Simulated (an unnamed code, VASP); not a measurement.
# Two plane-wave programs on TaN

The input INCAR:

```
PREC = Accurate ; ENCUT = 1330
EDIFF = 1E-6 ; ISMEAR = 0
SIGMA = 0.15 ; LREAL = False
LASPH = True ; NELM = 120
ALGO = Normal ; ISIF = 2
LWAVE = False ; LCHARG = True
GGA = CA ; LELF = True
LVHAR = True ; NBANDS = 16
GGA_COMPAT = False
```

File KPOINTS:

```
regular mesh
0
Gamma
  18 18 18
```

Contents of POSCAR:

```
TaN
1.0
    0.0000000000      2.1918784864      2.1918784864
    2.1918784864      0.0000000000      2.1918784864
    2.1918784864      2.1918784864      0.0000000000
Ta N
1 1
Direct
    0.4978278253      0.5021721747      0.5021721747
    0.0280609990     -0.0280609990     -0.0280609990
```

Input for the unnamed code:

```yaml
crystal:
  lattice:
    - [0.0, 2.1918784864, 2.1918784864]
    - [2.1918784864, 0.0, 2.1918784864]
    - [2.1918784864, 2.1918784864, 0.0]
  atoms:
    - { symbol: Ta, position: [0.4978278253, 0.5021721747, 0.5021721747] }
    - { symbol: "N", position: [0.028060999, -0.028060999, -0.028060999] }
basis:
  ecutwfc: 520.0
kpoints:
  mp_grid: { grid: [18, 18, 18] }
hamiltonian:
  xc: lda
  pseudopotentials: { kind: paw, paw: { folder: soft_1 } }
scf:
  occupations: { method: gaussian, width: 0.15 }
output:
  forces: true
  stress: true
  eigenvalues: true
```

Change from the starting cell: mode 4 frozen in at -0.122 Å, equal normal strain along x, y and z +0.0083.

Alike in both runs: task single point; functional LDA; k mesh 18 × 18 × 18; occupations gaussian, width 0.15 eV; no spin polarisation.

|  | VASP | unnamed code |
| --- | --- | --- |
| version | VASP 6.6.1 | unnamed code |
| potentials or method | VASP PAW LDA potentials, release 64 (Ta_sv_GW, N_h) | scalar-relativistic, plane waves, PAW |
| plane-wave cutoff (eV) | 1330 | 520 |
| valence electrons in the cell | 18 | 18 |

|  | VASP | unnamed code | unnamed code less VASP |
| --- | --- | --- | --- |
| gap on the k mesh at the Fermi level (eV) | none | none | - |
| pressure (GPa) | -4.5 | -5.8 | -1.31 |
| traceless stress, the component that is largest in VASP (GPa) | 5.84 | 5.76 | -0.083 |
| rms of the force components (eV/Å) | 0.668 | 0.658 | -0.0098 |

The unnamed code warns that its potentials were made for another functional, while VASP's fit it. LDA's correlation is that of Perdew and Zunger in VASP and of Perdew and Wang (1992) in the unnamed code. Atom by atom the forces differ by 0.010 eV/Å (rms over components). A gap of «none» marks a metal or a gap that the smearing closes.

Spin-orbit coupling is off throughout.

Time and hardware:

- unnamed code: 12 s of wall time on 1 thread of an AMD EPYC 7R43 (Zen 3), started by `dft run input.yaml --threads 1 --pin off --max-ram 2048MiB --backend cpu --events-out ev --progress --plain --runs-dir out`.

Each time is that of a single run on a host shared with other jobs, which can slow it. A time includes anything else that the run computed. The unnamed code was a development build. These times show the scale of the cost.
